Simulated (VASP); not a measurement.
ZnO: single point with LDA

The system is ZnO, a slab with vacuum.

```
Zn O
1.0
     3.20100    0.00000    0.00000
    -1.60050    2.77215    0.00000
     0.00000    0.00000   28.00000
Zn O
1 1
Cartesian
  0.0000 1.8481 14.4285
  1.6005 0.9240 13.5715
```

```json
{
 "Program": "VASP 6.6.1",
 "Task": "single point",
 "Functional": "LDA",
 "Potentials or basis": "VASP PAW LDA potentials, release 64 (Zn, O)",
 "Cutoff": "520 eV",
 "k mesh": "12 × 12 × 1",
 "Occupations": "gaussian, width 0.02 eV",
 "Spin": "no spin polarisation",
 "Dipole correction": "yes",
 "Further INCAR settings": "ALGO = Normal; EDIFF = 1e-06; NBANDS = 16; NELMDL = -8"
}
```

```
Largest force          : 3.795 eV/Å
Band gap on the k mesh : 0.64 eV
```

Forces on the atoms (eV/Å):
```
Zn   0.000  0.000 -3.795
O    0.000  0.000  3.795
```

Levels at points of the mesh, in eV from the valence-band top:
```
           k point  band 7  band 8  band 9  band 10  band 11  band 12
(0.00, 0.00, 0.00)   -3.23    0.00    0.00     0.64     3.64     4.16
(0.50, 0.00, 0.00)   -3.63   -1.33   -0.88     2.90     4.87     8.37
```

Wall time 2.2 min on 1 thread of Intel Xeon 8481C, with other jobs on the host, peak memory 0.3 GiB.

Caveat: semilocal functionals underestimate gaps, and a narrow one can read as zero.
